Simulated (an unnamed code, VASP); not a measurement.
## Two plane-wave programs on Ca2S

```
Ca S
1.0
     0.00000    4.27538    4.27538
     4.27538    0.00000    4.27538
     4.27538    4.27538    0.00000
Ca S
4 2
Direct
  0.62500 0.62500 0.62500
  0.12500 0.62500 0.62500
  0.62500 0.62500 0.12500
  0.62500 0.12500 0.62500
  0.00000 0.00000 0.00000
  0.25000 0.25000 0.25000
```

Alike in both runs: task single point; functional PBE; k mesh 4 × 4 × 4; occupations gaussian, width 0.1 eV; no spin polarisation.

|  | VASP | unnamed code |
| --- | --- | --- |
| version | VASP 6.6.1 | unnamed code |
| potentials or method | VASP PAW PBE potentials, release 64 (Ca_sv, S) | scalar-relativistic, plane waves, PAW |
| plane-wave cutoff (eV) | 520 | 420 |
| valence electrons in the cell | 52 | 52 |

```tsv
	VASP	unnamed code	unnamed code less VASP
gap on the k mesh at the Fermi level (eV)	none	none	-
pressure (GPa)	3.0	3.0	-0.05
```

A gap of «none» marks a metal or a gap that the smearing closes.

How long it took:

|  | VASP | unnamed code |
| --- | --- | --- |
| wall time | not given | 2 s |
| run on | 1 core | 1 thread |
| processor | Intel Xeon 6975P-C (Granite Rapids) | Intel Xeon Platinum 8375C (Ice Lake) |
| launch command | `mpirun -np 1 vasp_std > vasp.out` | `dft run input.yaml --threads 1 --pin off --max-ram 2560MiB --backend cpu --events-out ev --progress --plain --runs-dir out` |

Each run was timed once on a host shared with other jobs, which can slow it. A time includes anything else that the run computed. The unnamed code was a development build. These times show the scale of the cost.
